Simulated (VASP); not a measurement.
# BiS4 (P4/mmm) in VASP: notebook

The runs below take BiS4 through single point, with PBE.

All numbers are computed with VASP 6.6.1; they aren't measurements. Logs are shortened: lines on timing, memory, paths and dates and some standing lists are left out, and cuts for length are marked.

### 1 The cell of the first run

The structure is tetragonal, space group P4/mmm (No. 123). Conventional cell: a = 6.378 Å, b = 6.378 Å, c = 4.042 Å, α = 90.00°, β = 90.00°, γ = 90.00°. Bi (site symmetry 4/mmm) has 8 S at 2.97 Å and 2 Bi at 4.04 Å within 4.1 Å. S (site symmetry m2m) has 1 S at 2.03 Å within 2.7 Å.

The cell was generated, and may not be a known phase.

### 2 Single point, PBE

The input, INCAR:

```
SYSTEM = BiS4
PREC = Accurate ; ENCUT = 520
EDIFF = 1E-6 ; ISMEAR = 0
SIGMA = 0.1 ; LREAL = .False.
LASPH = .True. ; NELM = 80
ALGO = Fast ; ISIF = 2
LWAVE = .False. ; LCHARG = .False.
GGA = PE ; NBANDS = 28
```

The input, KPOINTS:

```
regular mesh
0
Gamma
  4 4 4
  0 0 0
```

The input, POSCAR:

```
BiS4
1.0
    6.3780720917      0.0000000000      0.0000000000
    0.0000000000      6.3780720917      0.0000000000
    0.0000000000      0.0000000000      4.0424634506
Bi S
1 4
Direct
    0.0000000000      0.0000000000      0.5000000000
    0.6591077552      0.0000000000      0.0000000000
    0.3408922448      0.0000000000      0.0000000000
    0.0000000000      0.6591077552      0.0000000000
    0.0000000000      0.3408922448      0.0000000000
```

Potentials or basis: VASP PAW PBE potentials, release 64 (Bi_d, S).

On the command line:

```
cat potpaw_PBE.64/Bi_d/POTCAR potpaw_PBE.64/S/POTCAR > POTCAR
mpirun -np 1 vasp_std > vasp.out
```

OUTCAR:

```text
SYSTEM = BiS4
   PREC = Accurate
   ENCUT = 520
   EDIFF = 1E-6
   ISMEAR = 0
   LREAL = .False.
   LASPH = .True.
   NELM = 80
   ISIF = 2
   GGA = PE

 ion  position               nearest neighbor table
   1  0.000  0.000  0.500-   2 2.97   3 2.97   4 2.97   5 2.97   2 2.97   3 2.97   4 2.97   5 2.97

   2  0.659  0.000  0.000-   3 2.03   1 2.97   1 2.97
   3  0.341  0.000  0.000-   2 2.03   1 2.97   1 2.97
   4  0.000  0.659  0.000-   5 2.03   1 2.97   1 2.97
   5  0.000  0.341  0.000-   4 2.03   1 2.97   1 2.97

  LATTYP: Found a simple tetragonal cell.
 ALAT       =     6.3780720917
 C/A-ratio  =     0.6338064845

  Lattice vectors:

 A1 = (   6.3780720917,   0.0000000000,   0.0000000000)
 A2 = (   0.0000000000,   6.3780720917,   0.0000000000)
 A3 = (   0.0000000000,   0.0000000000,   4.0424634506)

Analysis of symmetry for initial positions (statically):
=====================================================================
 Subroutine PRICEL returns:
 Original cell was already a primitive cell.

 Routine SETGRP: Setting up the symmetry group for a
 simple tetragonal supercell.

 Subroutine GETGRP returns: Found 16 space group operations
 (whereof 16 operations were pure point group operations)
 out of a pool of 16 trial point group operations.

The static configuration has the point symmetry D_4h.

Analysis of symmetry for dynamics (positions and initial velocities):
=====================================================================
 Subroutine PRICEL returns:
 Original cell was already a primitive cell.

 Routine SETGRP: Setting up the symmetry group for a
 simple tetragonal supercell.

 Subroutine GETGRP returns: Found 16 space group operations
 (whereof 16 operations were pure point group operations)
 out of a pool of 16 trial point group operations.

The dynamic configuration has the point symmetry D_4h.

 Subroutine INISYM returns: Found 16 space group operations
 (whereof 16 operations are pure point group operations),
 and found     1 'primitive' translations

----------------------------------------------------------------------------------------

                                     Primitive cell

  volume of cell :     164.4466

  direct lattice vectors                    reciprocal lattice vectors
     6.378072092  0.000000000  0.000000000     0.156787190  0.000000000  0.000000000
     0.000000000  6.378072092  0.000000000     0.000000000  0.156787190  0.000000000
     0.000000000  0.000000000  4.042463451     0.000000000  0.000000000  0.247373913

  length of vectors
     6.378072092  6.378072092  4.042463451     0.156787190  0.156787190  0.247373913

  position of ions in fractional coordinates (direct lattice)
     0.000000000  0.000000000  0.500000000
     0.659107755  0.000000000  0.000000000
     0.340892245  0.000000000  0.000000000
     0.000000000  0.659107755  0.000000000
     0.000000000  0.340892245  0.000000000

  ion indices of the primitive-cell ions
   primitive index   ion index
                 1           1
                 2           2
                 3           3
                 4           4
                 5           5

----------------------------------------------------------------------------------------

 KPOINTS: regular mesh

Automatic generation of k-mesh.
 Grid dimensions read from file:
 generate k-points for:    4    4    4

 Generating k-lattice:

  Cartesian coordinates                     Fractional coordinates (reciprocal lattice)
     0.039196797  0.000000000  0.000000000     0.250000000  0.000000000  0.000000000
     0.000000000  0.039196797  0.000000000     0.000000000  0.250000000  0.000000000
     0.000000000  0.000000000  0.061843478     0.000000000  0.000000000  0.250000000

  Length of vectors
     0.039196797  0.039196797  0.061843478

  Shift w.r.t. Gamma in fractional coordinates (k-lattice)
     0.000000000  0.000000000  0.000000000

 Subroutine IBZKPT returns following result:
 ===========================================

 Found     18 irreducible k-points:

 Following reciprocal coordinates:
            Coordinates               Weight
  0.000000  0.000000  0.000000      1.000000
  0.250000  0.000000  0.000000      4.000000
  0.500000  0.000000  0.000000      2.000000
  0.250000  0.250000  0.000000      4.000000
  0.500000  0.250000  0.000000      4.000000
  0.500000  0.500000  0.000000      1.000000
[... 10 lines left out ...]
  0.500000  0.250000  0.500000      4.000000
  0.500000  0.500000  0.500000      1.000000
   k-points           NKPTS =     18   k-points in BZ     NKDIM =     18   number of bands    NBANDS=     28
   number of dos      NEDOS =    301   number of ions     NIONS =      5
   total plane-waves  NPLWV =  69120
   dimension x,y,z NGX =    48 NGY =   48 NGZ =   30
   dimension x,y,z NGXF=    96 NGYF=   96 NGZF=   60
   ions per type =               1   4
   NGX,Y,Z   is equivalent  to a cutoff of  12.51, 12.51, 12.34 a.u.
   NGXF,Y,Z  is equivalent  to a cutoff of  25.02, 25.02, 24.67 a.u.
 SYSTEM =  BiS4
   PREC   = accura    normal or accurate (medium, high low for compatibility)
   ISTART =      0    job   : 0-new  1-cont  2-samecut
   ICHARG =      2    charge: 1-file 2-atom 10-const
   ISPIN  =      1    spin polarized calculation?
   LNONCOLLINEAR =      F non collinear calculations
   LSORBIT =      F    spin-orbit coupling
   LASPH  =      T    aspherical Exc in radial PAW
   ENCUT  =  520.0 eV  38.22 Ry    6.18 a.u.  11.86 11.86  7.52*2*pi/ulx,y,z
   NELM   =     80;   NELMIN=  2; NELMDL= -5     # of ELM steps
   EDIFF  = 0.1E-05   stopping-criterion for ELM
   LREAL  =      F    real-space projection
   EDIFFG = 0.1E-04   stopping-criterion for IOM
   NSW    =      0    number of steps for IOM
   IBRION =     -1    ionic relax: 0-MD 1-quasi-New 2-CG
   NFREE  =      0    steps in history (QN), initial steepest desc. (CG)
   ISIF   =      2    stress and relaxation
   ISYM   =      2    0-nonsym 1-usesym 2-fastsym
   POTIM  = 0.5000    time-step for ionic-motion
   TEBEG  =    0.0;   TEEND  =   0.0 temperature during run
   PSTRESS=    0.0 pullay stress
   NELECT =      39.0000    total number of electrons
   NUPDOWN=      -1.0000    fix difference up-down
   EMIN   =  10.00;   EMAX   =-10.00  energy-range for DOS
   EFERMI =   0.00;   METHOD = LEGACY
   ISMEAR =     0;   SIGMA  =   0.10  broadening in eV -4-tet -1-fermi 0-gaus
   EFERMI_NEDOS =   21; number of points for ismear=-14 and -15
   IALGO  =     68    algorithm
   IMIX   =      4    mixing-type and parameters
     AMIX     =   0.40;   BMIX     =  1.00
     AMIX_MAG =   1.60;   BMIX_MAG =  1.00
  volume/ion in A,a.u.               =      32.89       221.95
  Fermi-wavevector in a.u.,A,eV,Ry     =   1.013339  1.914933 13.971220  1.026856
  Thomas-Fermi vector in A             =   2.146502
   LORBIT       =      0    0 simple, 1 ext, 2 COOP (PROOUT), +10 PAW based schemes
   GGA     = PE    functional components
   LHFCALC =     F    Hartree Fock is set to
   AEXX    =    0.0000 exact exchange contribution
   IVDW    =     0    specifies the selected vdW correction
   LEPSILON=     F    determine dielectric tensor
   LRPA    =     F    only Hartree local field effects (RPA)
 non-spin polarized calculation
 RMM-DIIS sequential band-by-band and
 Gauss-broadening in eV      SIGMA  =   0.10
  energy-cutoff  :      520.00
  volume of cell :      164.45
 maximum number of plane-waves:      4459
 NGX is ok and might be reduce to    48

 number of electron      39.0000010 magnetization

 Free energy of the ion-electron system (eV)
  ---------------------------------------------------
  ext. energy  EPLUGINS =         0.00000000
  ---------------------------------------------------
  free energy    TOTEN  =       -19.15777244 eV

  energy without entropy =      -19.13181521  energy(sigma->0) =      -19.14479382

 E-fermi :   2.1475     XC(G=0):  -7.4997

 val. band max:        2.1436140837   @ k =   0.5000   0.2500   0.5000
 cond. band min:       2.1522213984   @ k =   0.5000   0.0000   0.5000
 fundamental gap:      0.0086073147
 Fermi energy:         2.1475313393

 k-point     1 :       0.0000    0.0000    0.0000
  band No.  band energies     occupation
      1     -21.5812      2.00000
      2     -21.5811      2.00000
      3     -21.5726      2.00000
      4     -21.5495      2.00000
      5     -21.5495      2.00000
      6     -13.3996      2.00000
[... 20 lines left out ...]
     27       7.9949      0.00000
     28       8.0190      0.00000

 k-point     2 :       0.2500    0.0000    0.0000
  band No.  band energies     occupation
      1     -21.5811      2.00000
      2     -21.5810      2.00000
      3     -21.5726      2.00000
      4     -21.5495      2.00000
      5     -21.5495      2.00000
      6     -13.2875      2.00000
[... 20 lines left out ...]
     27       8.1110      0.00000
     28       8.5065      0.00000

 k-point     3 :       0.5000    0.0000    0.0000
  band No.  band energies     occupation
      1     -21.5811      2.00000
      2     -21.5809      2.00000
      3     -21.5726      2.00000
      4     -21.5495      2.00000
      5     -21.5495      2.00000
      6     -13.0925      2.00000
[... 20 lines left out ...]
     27       7.4558      0.00000
     28       9.3989      0.00000

 k-point     4 :       0.2500    0.2500    0.0000
  band No.  band energies     occupation
      1     -21.5811      2.00000
      2     -21.5809      2.00000
      3     -21.5726      2.00000
      4     -21.5495      2.00000
      5     -21.5495      2.00000
      6     -13.1772      2.00000
[... 392 lines left out ...]
     27       8.9249      0.00000
     28       9.5581      0.00000

 k-point    17 :       0.5000    0.2500    0.5000
  band No.  band energies     occupation
      1     -21.5799      2.00000
      2     -21.5775      2.00000
      3     -21.5672      2.00000
      4     -21.5669      2.00000
      5     -21.5350      2.00000
      6     -12.7330      2.00000
[... 20 lines left out ...]
     27       9.2794      0.00000
     28       9.3750      0.00000

 k-point    18 :       0.5000    0.5000    0.5000
  band No.  band energies     occupation
      1     -21.5799      2.00000
      2     -21.5775      2.00000
      3     -21.5671      2.00000
      4     -21.5671      2.00000
      5     -21.5350      2.00000
      6     -12.6769      2.00000
[... 20 lines left out ...]
     27       9.0694      0.00000
     28      10.5870      0.00000

------------------------ aborting loop because EDIFF is reached ----------------------------------------

  FORCE on cell =-STRESS in cart. coord.  units (eV):
  Direction    XX          YY          ZZ          XY          YZ          ZX
  --------------------------------------------------------------------------------------
  -------------------------------------------------------------------------------------
  Total       -0.1444629     -0.1444629     -0.0083906      0.0000000      0.0000000      0.0000000
  in kB       -1.4074795     -1.4074795     -0.0817479      0.0000000      0.0000000      0.0000000
  external PRESSURE =      -0.9655689 kB  Pullay stress =       0.0000000 kB

 VOLUME and BASIS-vectors are now :
 -----------------------------------------------------------------------------
  energy-cutoff  :      520.00
  volume of cell :      164.45
      direct lattice vectors                 reciprocal lattice vectors
     6.378072092  0.000000000  0.000000000     0.156787190  0.000000000  0.000000000
     0.000000000  6.378072092  0.000000000     0.000000000  0.156787190  0.000000000
     0.000000000  0.000000000  4.042463451     0.000000000  0.000000000  0.247373913

 POSITION                                       TOTAL-FORCE (eV/Angst)
 -----------------------------------------------------------------------------------
      0.00000      0.00000      2.02123         0.000000      0.000000     -0.000000
      4.20384      0.00000      0.00000        -0.127189     -0.000000     -0.000000
      2.17424      0.00000      0.00000         0.127189     -0.000000     -0.000000
      0.00000      4.20384      0.00000        -0.000000     -0.127189      0.000000
      0.00000      2.17424      0.00000        -0.000000      0.127189     -0.000000
 -----------------------------------------------------------------------------------
    total drift:                               -0.000000     -0.000000      0.000000

  FREE ENERGIE OF THE ION-ELECTRON SYSTEM (eV)
  ---------------------------------------------------
  free  energy   TOTEN  =       -19.1577724406 eV

  energy  without entropy=      -19.1318152065  energy(sigma->0) =      -19.14479382
```

Wall time 1.8 min (1 thread of Oxide Virtual Turin-like, shared host); peak memory 0.24 GiB.

What came out:

```yaml
Free_energy: -19.1578 eV
Pressure: -0.1 GPa
Largest_force: 0.127 eV/Å
Band_gap_on_the_k_mesh: zero (an odd number of electrons rules out a gap without spin polarisation)
```

Forces on the atoms (eV/Å):
```
Bi   0.000  0.000  0.000
S   -0.127  0.000  0.000
S    0.127  0.000  0.000
S    0.000 -0.127  0.000
S    0.000  0.127  0.000
```

Caveat: the k points lie up to 0.39 Å⁻¹ apart, too coarse for converged energies and pressures of a metal; spin-orbit coupling is left out, which moves the levels of the heavy elements; an odd number of electrons without spin polarisation forces a metal; a magnetic or distorted state may lie lower.

### 3 Single point, PBE

The input, INCAR:

```
PREC = Accurate
ENCUT = 520
EDIFF = 1E-7
ISMEAR = 0
SIGMA = 0.1
LREAL = F
LASPH = T
NELM = 100
ALGO = Fast
ISIF = 2
LWAVE = F
LCHARG = F
GGA = PE
NBANDS = 28
```

The input, KPOINTS:

```
Automatic mesh
0
Gamma
  6 6 10
```

The input, POSCAR:

```
BiS4
1.0
    6.3900685483      0.0000000000      0.0000000000
    0.0000000000      6.3900685483      0.0000000000
    0.0000000000      0.0000000000      4.0344374788
Bi S
1 4
Direct
    0.0000000000      0.0000000000      0.5000000000
    0.6586424471      0.0000000000      0.0000000000
    0.3413575529      0.0000000000      0.0000000000
    0.0000000000      0.6586424471      0.0000000000
    0.0000000000      0.3413575529      0.0000000000
```

Potentials or basis: VASP PAW PBE potentials, release 64 (Bi_d, S).

On the command line:

```
cat potpaw_PBE.64/Bi_d/POTCAR potpaw_PBE.64/S/POTCAR > POTCAR
mpirun -np 1 vasp_std > vasp.out
```

It took 6 min on 1 thread of Oxide Virtual Turin-like, shared host; peak memory 0.35 GiB.

Results (log left out):

- Free energy: -19.2064 eV
- Pressure: -0.2 GPa
- Largest force: 0.139 eV/Å
- Band gap on the k mesh: zero (an odd number of electrons rules out a gap without spin polarisation)

Forces in eV/Å, atoms in the order of the input:
```
Bi   0.000  0.000  0.000
S   -0.139  0.000  0.000
S    0.139  0.000  0.000
S    0.000 -0.139  0.000
S    0.000  0.139  0.000
```

Stress tensor (GPa, compression positive):
```
-0.30  0.00  0.00
 0.00 -0.30  0.00
 0.00  0.00 -0.04
```

Levels at points of the mesh, in eV from the Fermi level:
```csv
k point,band 17,band 18,band 19,band 20,band 21,band 22
"(0.00, 0.00, 0.00)",-2.28,-0.59,-0.59,0.08,0.08,1.26
"(0.50, 0.00, 0.00)",-1.34,-1.22,-0.59,-0.20,0.82,1.34
"(0.50, 0.50, 0.00)",-2.43,-0.31,-0.31,0.00,1.27,1.43
"(0.00, 0.00, 0.50)",-3.22,-3.22,-2.07,1.34,1.79,2.74
"(0.50, 0.00, 0.50)",-2.91,-0.62,-0.57,-0.07,0.05,1.09
"(0.50, 0.50, 0.50)",-2.24,-0.89,-0.37,-0.12,-0.12,1.11
```

Caveat: spin-orbit coupling is left out, which moves the levels of the heavy elements; an odd number of electrons without spin polarisation forces a metal; a magnetic or distorted state may lie lower.

### 4 Single point, PBE

The input, INCAR:

```
SYSTEM = BiS4
PREC = Accurate ; ENCUT = 520
EDIFF = 1E-6 ; ISMEAR = 0
SIGMA = 0.1 ; LREAL = .FALSE.
LASPH = .TRUE. ; NELM = 60
ALGO = Fast ; ISIF = 2
LWAVE = .FALSE. ; LCHARG = .FALSE.
GGA = PE ; NBANDS = 28
```

The input, KPOINTS:

```
Automatic mesh
0
G
  6 6 10
  0 0 0
```

POSCAR is that of step 3.

On the command line:

```
cat potpaw_PBE.64/Bi_d/POTCAR potpaw_PBE.64/S/POTCAR > POTCAR
mpirun -np 1 vasp_std > vasp.out
```

Wall time 4.9 min (1 thread of Oxide Virtual Turin-like, shared host); peak memory 0.35 GiB.

It converged, with:

| Item | Value |
| --- | --- |
| Free energy | -19.2064 eV |
| Pressure | -0.2 GPa |
| Largest force | 0.139 eV/Å |
| Band gap on the k mesh | zero (an odd number of electrons rules out a gap without spin polarisation) |

Forces on the atoms (eV/Å):
```
Bi   0.000  0.000  0.000
S   -0.139  0.000  0.000
S    0.139  0.000  0.000
S    0.000 -0.139  0.000
S    0.000  0.139  0.000
```

Stress tensor (GPa, compression positive):
```
-0.30  0.00  0.00
 0.00 -0.30  0.00
 0.00  0.00 -0.04
```

Levels at points of the mesh, in eV from the Fermi level:
| k point | band 16 | band 17 | band 18 | band 19 | band 20 | band 21 | band 22 | band 23 |
| --- | --- | --- | --- | --- | --- | --- | --- | --- |
| (0.00, 0.00, 0.00) | -2.82 | -2.28 | -0.59 | -0.59 | 0.08 | 0.08 | 1.26 | 1.36 |
| (0.50, 0.00, 0.00) | -3.10 | -1.34 | -1.22 | -0.59 | -0.20 | 0.82 | 1.34 | 2.35 |
| (0.50, 0.50, 0.00) | -2.78 | -2.43 | -0.31 | -0.31 | 0.00 | 1.27 | 1.43 | 1.43 |
| (0.00, 0.00, 0.50) | -3.47 | -3.22 | -3.22 | -2.07 | 1.34 | 1.79 | 2.74 | 2.74 |
| (0.50, 0.00, 0.50) | -3.46 | -2.91 | -0.62 | -0.57 | -0.07 | 0.05 | 1.09 | 3.12 |
| (0.50, 0.50, 0.50) | -2.31 | -2.24 | -0.89 | -0.37 | -0.12 | -0.12 | 1.11 | 1.11 |

Caveat: spin-orbit coupling is left out, which moves the levels of the heavy elements; an odd number of electrons without spin polarisation forces a metal; a magnetic or distorted state may lie lower.

### 5 Overview

```tsv
cell	k mesh	further INCAR settings	gap on the mesh (eV)	pressure (GPa)	largest force (eV/Å)
a = 6.378, b = 6.378, c = 4.042 Å, 5 atoms, atomic positions A	4 × 4 × 4	ALGO = Fast; EDIFF = 1e-06; NBANDS = 28	none	-0.1	0.13
a = 6.390, b = 6.390, c = 4.034 Å, 5 atoms, atomic positions B	6 × 6 × 10	ALGO = Fast; EDIFF = 1e-07; NBANDS = 28	none	-0.2	0.14
a = 6.390, b = 6.390, c = 4.034 Å, 5 atoms, atomic positions B	6 × 6 × 10	ALGO = Fast; EDIFF = 1e-06; NBANDS = 28	none	-0.2	0.14
```

Alike in all rows: task single point; level PBE; potentials or basis VASP PAW PBE potentials, release 64 (Bi_d, S); no spin polarisation; cutoff (eV) 520; smearing gaussian 0.1 eV.

Caveats: some runs use coarse meshes; spin-orbit coupling is left out, which moves the levels of the heavy elements; an odd number of electrons without spin polarisation forces a metal; a magnetic or distorted state may lie lower.

Total energies depend on the potentials used, so only differences within one code and one set of settings carry meaning.

The gap in the log of VASP goes by the Fermi energy; the results here count the filled bands.